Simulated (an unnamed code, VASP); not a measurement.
Two plane-wave programs on SiNi2

```xyz
6
Lattice="3.9119 0.0000 0.0000 -1.9560 3.3878 0.0000 0.0000 0.0000 4.9915" Properties=species:S:1:pos:R:3 pbc="T T T"
Si    0.0000    2.2586    3.7436
Si    1.9560    1.1293    1.2479
Ni    0.0000    0.0000    0.0000
Ni    0.0000    0.0000    2.4957
Ni    0.0000    2.2586    1.2479
Ni    1.9560    1.1293    3.7436
```

Alike in both runs: functional PBE; k mesh 12 × 12 × 8; occupations gaussian, width 0.1 eV; no spin polarisation.

The unnamed code relaxed the structure, and its values are those at the end. VASP's run is a single point on that final structure, the one shown.

|  | VASP | unnamed code |
| --- | --- | --- |
| version | VASP 6.6.1 | unnamed code |
| potentials or method | VASP PAW PBE potentials, release 64 (Si, Ni) | scalar-relativistic, plane waves, PAW |
| plane-wave cutoff (eV) | 600 | 420 |
| valence electrons in the cell | 48 | 80 |

|  | VASP | unnamed code | unnamed code less VASP |
| --- | --- | --- | --- |
| gap on the k mesh at the Fermi level (eV) | none | none | - |
| pressure (GPa) | 0.0 | 0.0 | +0.02 |

A gap of «none» marks a metal or a gap that the smearing closes. With one functional, cell and mesh, what is left measures potentials, basis and numerics. VASP's potentials hold 48 valence electrons a cell and the unnamed code's 80, so a difference there can come from the potentials and not from the codes.

Run times:

|  | unnamed code | VASP |
| --- | --- | --- |
| wall time | 25 s | not given |
| run on | 1 thread | 1 core |
| processor | AMD EPYC 9R45 (Zen 5) | Intel Xeon 6975P-C (Granite Rapids) |
| launch command | `dft run input.yaml --threads 1 --pin off --max-ram 2560MiB --backend cpu --events-out ev --progress --plain --runs-dir out` | `mpirun -np 1 vasp_std > vasp.out` |

Each time is that of a single run on a host shared with other jobs, which can slow it. The unnamed code's time covers its whole relaxation, of 4 steps. The unnamed code was a development build.
